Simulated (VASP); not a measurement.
# Na (I4/mmm) in VASP: further runs

Na is run at these levels: LDA; tasks: relaxation of cell and atoms, single point.

All numbers are computed with VASP 6.6.1; they aren't measurements. Logs are shortened: lines on timing, memory, paths and dates and some standing lists are left out, and cuts for length are marked.

## 1. The cell of the first run

Symmetry: I4/mmm, No. 139, tetragonal system. The conventional cell has a = 3.777 Å, b = 3.777 Å, c = 5.275 Å, α = 90.00°, β = 90.00°, γ = 90.00°. Na (site symmetry 4/mmm) has 12 Na at 3.75 to 3.78 Å within 4.9 Å.

## 2. Relaxation of cell and atoms, LDA, target pressure 20 GPa, at which the enthalpy is minimised

Input file INCAR:

```
ALGO = Normal ; EDIFF = 1E-7
EDIFFG = -0.01 ; ENCUT = 500
GGA_COMPAT = F ; IBRION = 2
ISIF = 3 ; ISMEAR = 0
LASPH = T ; LCHARG = F
LREAL = F ; LWAVE = F
NELM = 120 ; NELMIN = 4
NSW = 80 ; PREC = Accurate
PSTRESS = 200.0 ; SIGMA = 0.1
```

Input file KPOINTS:

```
k-points
0
Gamma
  7 7 8
```

Input file POSCAR:

```
Na
1.0
   -1.8882910800      1.8882910800      2.6372766800
    1.8882910800     -1.8882910800      2.6372766800
    1.8882910800      1.8882910800     -2.6372766800
Na
1
Direct
    0.0000000000      0.0000000000      0.0000000000
```

Potentials or basis: VASP PAW LDA potentials, release 64 (Na_pv).

The run is started by

```
cat potpaw_LDA.64/Na_pv/POTCAR > POTCAR
mpirun -np 1 vasp_std > vasp.out
```

OUTCAR:

```text
EDIFF = 1E-7
   EDIFFG = -0.01
   ENCUT = 500
   IBRION = 2
   ISIF = 3
   ISMEAR = 0
   LASPH = T
   LREAL = F
   NELM = 120
   NELMIN = 4
   NSW = 80
   PREC = Accurate
   PSTRESS = 200.0

 ion  position               nearest neighbor table
   1  0.000  0.000  0.000-

  LATTYP: Found a body centered tetragonal cell.
 ALAT       =     3.7765821600
 C/A-ratio  =     1.3966473220

  Lattice vectors:

 A1 = (  -1.8882910800,   1.8882910800,   2.6372766800)
 A2 = (   1.8882910800,  -1.8882910800,   2.6372766800)
 A3 = (   1.8882910800,   1.8882910800,  -2.6372766800)

Analysis of symmetry for initial positions (statically):
=====================================================================
 Subroutine PRICEL returns:
 Original cell was already a primitive cell.

 Routine SETGRP: Setting up the symmetry group for a
 body centered tetragonal supercell.

 Subroutine GETGRP returns: Found 16 space group operations
 (whereof 16 operations were pure point group operations)
 out of a pool of 16 trial point group operations.

The static configuration has the point symmetry D_4h.

Analysis of symmetry for dynamics (positions and initial velocities):
=====================================================================
 Subroutine PRICEL returns:
 Original cell was already a primitive cell.

 Routine SETGRP: Setting up the symmetry group for a
 body centered tetragonal supercell.

 Subroutine GETGRP returns: Found 16 space group operations
 (whereof 16 operations were pure point group operations)
 out of a pool of 16 trial point group operations.

The dynamic configuration has the point symmetry D_4h.

 Subroutine INISYM returns: Found 16 space group operations
 (whereof 16 operations are pure point group operations),
 and found     1 'primitive' translations

----------------------------------------------------------------------------------------

                                     Primitive cell

  volume of cell :      37.6144

  direct lattice vectors                    reciprocal lattice vectors
    -1.888291080  1.888291080  2.637276680     0.000000000  0.264789685  0.189589512
     1.888291080 -1.888291080  2.637276680     0.264789685  0.000000000  0.189589512
     1.888291080  1.888291080 -2.637276680     0.264789685  0.264789685  0.000000000

  length of vectors
     3.753200593  3.753200593  3.753200593     0.325665105  0.325665105  0.374469164

  position of ions in fractional coordinates (direct lattice)
     0.000000000  0.000000000  0.000000000

  ion indices of the primitive-cell ions
   primitive index   ion index
                 1           1

----------------------------------------------------------------------------------------

 KPOINTS: k-points

Automatic generation of k-mesh.
 Grid dimensions read from file:
 generate k-points for:    7    7    8

 Generating k-lattice:

  Cartesian coordinates                     Fractional coordinates (reciprocal lattice)
     0.000000000  0.037827098  0.027084216     0.142857143  0.000000000  0.000000000
     0.037827098  0.000000000  0.027084216     0.000000000  0.142857143  0.000000000
     0.033098711  0.033098711  0.000000000     0.000000000  0.000000000  0.125000000

  Length of vectors
     0.046523586  0.046523586  0.046808645

  Shift w.r.t. Gamma in fractional coordinates (k-lattice)
     0.000000000  0.000000000  0.000000000

 -----------------------------------------------------------------------------
|                                                                             |
|           W    W    AA    RRRRR   N    N  II  N    N   GGGG   !!!           |
|           W    W   A  A   R    R  NN   N  II  NN   N  G    G  !!!           |
|           W    W  A    A  R    R  N N  N  II  N N  N  G       !!!           |
|           W WW W  AAAAAA  RRRRR   N  N N  II  N  N N  G  GGG   !            |
|           WW  WW  A    A  R   R   N   NN  II  N   NN  G    G                |
|           W    W  A    A  R    R  N    N  II  N    N   GGGG   !!!           |
|                                                                             |
|     Your reciprocal lattice and k-lattice belong to different lattice       |
|     classes:                                                                |
|                                                                             |
|        The reciprocal lattice is body-centered tetragonal,                  |
|        whereas your k-lattice is base-centered monoclinic.                  |
|                                                                             |
|     Results are often still useful ...                                      |
|                                                                             |
 -----------------------------------------------------------------------------

 WARNING: IBZKPT: internal override: KBLOWUP is changed to .FALSE.
      ... skipping the blow-up phase ...

 Subroutine IBZKPT returns following result:
 ===========================================

 Found    116 irreducible k-points:

 Following reciprocal coordinates:
            Coordinates               Weight
  0.000000  0.000000  0.000000      1.000000
  0.142857  0.000000  0.000000      4.000000
  0.285714 -0.000000  0.000000      4.000000
  0.428571 -0.000000  0.000000      4.000000
  0.142857  0.142857  0.000000      2.000000
  0.285714  0.142857  0.000000      4.000000
[... 16 lines left out ...]
 -0.142857  0.000000  0.125000      4.000000
  0.142857  0.142857  0.125000      2.000000
 [... further k-points ...]
   k-points           NKPTS =    116   k-points in BZ     NKDIM =    116   number of bands    NBANDS=      7
   number of dos      NEDOS =    301   number of ions     NIONS =      1
   total plane-waves  NPLWV =  21952
   dimension x,y,z NGX =    28 NGY =   28 NGZ =   28
   dimension x,y,z NGXF=    56 NGYF=   56 NGZF=   56
   ions per type =               1
   NGX,Y,Z   is equivalent  to a cutoff of  12.40, 12.40, 12.40 a.u.
   NGXF,Y,Z  is equivalent  to a cutoff of  24.80, 24.80, 24.80 a.u.
 SYSTEM =  unknown system
   PREC   = accura    normal or accurate (medium, high low for compatibility)
   ISTART =      0    job   : 0-new  1-cont  2-samecut
   ICHARG =      2    charge: 1-file 2-atom 10-const
   ISPIN  =      1    spin polarized calculation?
   LNONCOLLINEAR =      F non collinear calculations
   LSORBIT =      F    spin-orbit coupling
   LASPH  =      T    aspherical Exc in radial PAW
   ENCUT  =  500.0 eV  36.75 Ry    6.06 a.u.   6.84  6.84  6.84*2*pi/ulx,y,z
   NELM   =    120;   NELMIN=  4; NELMDL= -5     # of ELM steps
   EDIFF  = 0.1E-06   stopping-criterion for ELM
   LREAL  =      F    real-space projection
   EDIFFG = -.1E-01   stopping-criterion for IOM
   NSW    =     80    number of steps for IOM
   IBRION =      2    ionic relax: 0-MD 1-quasi-New 2-CG
   NFREE  =      1    steps in history (QN), initial steepest desc. (CG)
   ISIF   =      3    stress and relaxation
   ISYM   =      2    0-nonsym 1-usesym 2-fastsym
   POTIM  = 0.5000    time-step for ionic-motion
   TEBEG  =    0.0;   TEEND  =   0.0 temperature during run
   PSTRESS=  200.0 pullay stress
   NELECT =       7.0000    total number of electrons
   NUPDOWN=      -1.0000    fix difference up-down
   EMIN   =  10.00;   EMAX   =-10.00  energy-range for DOS
   EFERMI =   0.00;   METHOD = LEGACY
   ISMEAR =     0;   SIGMA  =   0.10  broadening in eV -4-tet -1-fermi 0-gaus
   EFERMI_NEDOS =   21; number of points for ismear=-14 and -15
   IALGO  =     38    algorithm
   IMIX   =      4    mixing-type and parameters
     AMIX     =   0.40;   BMIX     =  1.00
     AMIX_MAG =   1.60;   BMIX_MAG =  1.00
  volume/ion in A,a.u.               =      37.61       253.83
  Fermi-wavevector in a.u.,A,eV,Ry     =   0.934666  1.766262 11.886050  0.873600
  Thomas-Fermi vector in A             =   2.061494
   LORBIT       =      0    0 simple, 1 ext, 2 COOP (PROOUT), +10 PAW based schemes
   GGA     = CA    functional components
   LHFCALC =     F    Hartree Fock is set to
   AEXX    =    0.0000 exact exchange contribution
   IVDW    =     0    specifies the selected vdW correction
   LEPSILON=     F    determine dielectric tensor
   LRPA    =     F    only Hartree local field effects (RPA)
 conjugate gradient relaxation of ions
 non-spin polarized calculation
 Gauss-broadening in eV      SIGMA  =   0.10
  energy-cutoff  :      500.00
  volume of cell :       37.61
 maximum number of plane-waves:       966
   NGX = 13   NGY = 13   NGZ = 13

--------------------------------------- Ionic step        1  -------------------------------------------

 number of electron       6.9999999 magnetization

 Free energy of the ion-electron system (eV)
  ---------------------------------------------------
  ext. energy  EPLUGINS =         0.00000000
  ---------------------------------------------------
  free energy    TOTEN  =        -1.44422732 eV

  energy without entropy =       -1.44214143  energy(sigma->0) =       -1.44318437

------------------------ aborting loop because EDIFF is reached ----------------------------------------

  FORCE on cell =-STRESS in cart. coord.  units (eV):
  Direction    XX          YY          ZZ          XY          YZ          ZX
  --------------------------------------------------------------------------------------
  -------------------------------------------------------------------------------------
  Total       -0.2276841     -0.2276841     -0.1883616      0.0000000      0.0000000     -0.0000000
  in kB       -9.6981674     -9.6981674     -8.0232327      0.0000000      0.0000000     -0.0000000
  external PRESSURE =    -209.1398559 kB  Pullay stress =     200.0000000 kB
[... 24 lines left out ...]
--------------------------------------- Ionic step        2  -------------------------------------------

 number of electron       7.0000000 magnetization

 E-fermi :   3.8401     XC(G=0):  -9.4540

 val. band max:        3.8224478581   @ k =  -0.1429   0.2857   0.2500
 cond. band min:       3.8661360989   @ k =   0.4286   0.2857   0.5000
 fundamental gap:      0.0436882407
 Fermi energy:         3.8400730873

 k-point     1 :       0.0000    0.0000    0.0000
  band No.  band energies     occupation
      1     -21.1940      2.00000
      2     -21.1940      2.00000
      3     -21.1924      2.00000
      4      -1.6658      2.00000
      5      20.2682      0.00000
      6      20.2682      0.00000
      7      20.3323      0.00000
[... 299 lines left out ...]
  energy  without entropy=       -0.8657633574  energy(sigma->0) =       -0.86659104

  enthalpy is  TOTEN    =         1.3087185712 eV   P V=        2.1761372857

[... ionic steps 4 to 14 ...]

--------------------------------------- Ionic step       15  -------------------------------------------

 number of electron       7.0000003 magnetization

------------------------ aborting loop because EDIFF is reached ----------------------------------------
[... 69 lines left out ...]
--------------------------------------- Ionic step       17  -------------------------------------------

 number of electron       7.0000003 magnetization

 Free energy of the ion-electron system (eV)
  ---------------------------------------------------
  ext. energy  EPLUGINS =         0.00000000
  ---------------------------------------------------
  free energy    TOTEN  =        -0.87677409 eV

  energy without entropy =       -0.87612871  energy(sigma->0) =       -0.87645140

 E-fermi :   3.5719     XC(G=0):  -9.2682

 val. band max:        3.4165218118   @ k =   0.1429   0.1429   0.5000
 cond. band min:       3.6492643472   @ k =  -0.1429   0.2857   0.2500
 fundamental gap:      0.2327425353
 Fermi energy:         3.5719188505

 k-point     1 :       0.0000    0.0000    0.0000
  band No.  band energies     occupation
      1     -21.4504      2.00000
      2     -21.4460      2.00000
      3     -21.4460      2.00000
      4      -1.8230      2.00000
      5      19.4939      0.00000
      6      19.7310      0.00000
      7      19.7310      0.00000
[... 262 lines left out ...]
  energy  without entropy=       -0.8761287073  energy(sigma->0) =       -0.87645140

  enthalpy is  TOTEN    =         1.3068102243 eV   P V=        2.1835843154

 reached required accuracy - stopping structural energy minimisation
```

It took 2.8 min on 1 thread of Intel Xeon 8481C, shared host; peak memory 0.15 GiB.

What came out:

- Free energy: -0.8768 eV
- Relaxed volume: 17.49 Å³/atom
- Relaxed cell: a = 2.933 Å, b = 2.933 Å, c = 2.933 Å, α = 121.23°, β = 121.23°, γ = 87.88°
- Space group after relaxing (to 0.1 Å): I4/mmm (No. 139)
- Energy change on relaxing (the run minimises the enthalpy): +567.5 meV/atom
- Ionic steps: 17
- Pressure after relaxing: 20.0 GPa
- Band gap on the k mesh: zero (an odd number of electrons rules out a gap without spin polarisation)

Step by step:
```tsv
step	energy change (eV)	largest force (eV/Å)	pressure (GPa)	volume (Å³)
1	0.0000	0.0000	-0.91	37.61
2	0.6742	0.0000	23.40	16.72
3	0.5768	0.0000	20.28	17.43
4	0.5391	0.0000	19.06	17.74
5	0.5397	0.0000	19.08	17.73
6	0.5415	0.0000	19.15	17.72
7	0.5445	0.0000	19.25	17.69
8	0.5536	0.0000	19.53	17.62
9	0.5721	0.0000	20.12	17.47
10	0.5721	0.0000	20.13	17.46
11	0.5722	0.0000	20.13	17.46
12	0.5725	0.0000	20.15	17.46
13	0.5736	0.0000	20.20	17.44
14	0.5744	0.0000	20.22	17.44
15	0.5742	0.0000	20.20	17.44
16	0.5618	0.0000	19.81	17.54
17	0.5675	0.0000	20.03	17.49
```

Final structure:
```cif
data_structure
_symmetry_space_group_name_H-M 'P 1'
_symmetry_Int_Tables_number 1
_cell_length_a 2.9328
_cell_length_b 2.9328
_cell_length_c 2.9328
_cell_angle_alpha 121.234
_cell_angle_beta 121.234
_cell_angle_gamma 87.876
_cell_volume 17.49
loop_
_atom_site_label
_atom_site_type_symbol
_atom_site_fract_x
_atom_site_fract_y
_atom_site_fract_z
_atom_site_occupancy
Na1 Na 0.00000 0.00000 0.00000 1
```

Caveat: the cell is relaxed towards a set pressure, so the run minimises the enthalpy, not the energy; the volume moved by over 15 % at a fixed basis, so the end points are rough.

(Part 1 of 2 ends here.)

The gap in the log of VASP goes by the Fermi energy; the results here count the filled bands.